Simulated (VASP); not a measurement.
A run of VASP 6.6.1 is set up as follows.

Contents of INCAR:

```
ALGO = Normal
EDIFF = 1E-8
ENCUT = 520
GGA = PS
ISIF = 2
ISMEAR = 0
LASPH = T
LCHARG = F
LEFG = T
LREAL = F
LWAVE = F
NBANDS = 66
NELM = 60
PREC = Accurate
SIGMA = 0.01
```

Contents of KPOINTS:

```
k-points
0
Gamma
  6 6 6
```

Contents of POSCAR:

```
InGa2N3
1.0
    4.9530129960     -2.8568682242      0.0000000000
    4.9530129960      2.8568682242      0.0000000000
    0.0000000000      0.0000000000      5.3355942538
In Ga N
2 4 6
Direct
    0.3252227421      0.6747772579      0.9897489538
    0.6747772579      0.3252227421      0.4897489538
    0.0069945022      0.3338844487      0.9926402251
    0.6661155513      0.9930054978      0.9926402251
    0.9930054978      0.6661155513      0.4926402251
    0.3338844487      0.0069945022      0.4926402251
    0.0264767014      0.3336441488      0.3589520516
    0.6663558512      0.9735232986      0.3589520516
    0.9735232986      0.6663558512      0.8589520516
    0.3336441488      0.0264767014      0.8589520516
    0.3078788721      0.6921211279      0.3950674927
    0.6921211279      0.3078788721      0.8950674927
```

Potentials or basis: VASP PAW PBE potentials, release 64 (In_d, Ga_d, N).

Run with:

```sh
$ cat potpaw_PBE.64/In_d/POTCAR potpaw_PBE.64/Ga_d/POTCAR potpaw_PBE.64/N/POTCAR > POTCAR
$ mpirun -np 1 vasp_std > vasp.out
```

(1) Predict the band gap on the k mesh.

(2) Estimate the pressure.

(3) Predict the largest force.

Answers

(1) 1.00 eV.

(2) 0.0 GPa.

(3) 0.034 eV/Å.

Caveat: without QUAD_EFG the Cq values of the log hold for a quadrupole moment of 1 mb, not for the nuclei; the PAW data sets were made with another functional, which shifts forces and pressure a little; spin-orbit coupling is left out, which moves the levels of the heavy elements.

Cost: the VASP run behind this (12 atoms in its input) took 15 min of wall time on one MPI rank of Intel Xeon Platinum 8259CL (Skylake/Cascade Lake). The host was shared, so the time is rough.
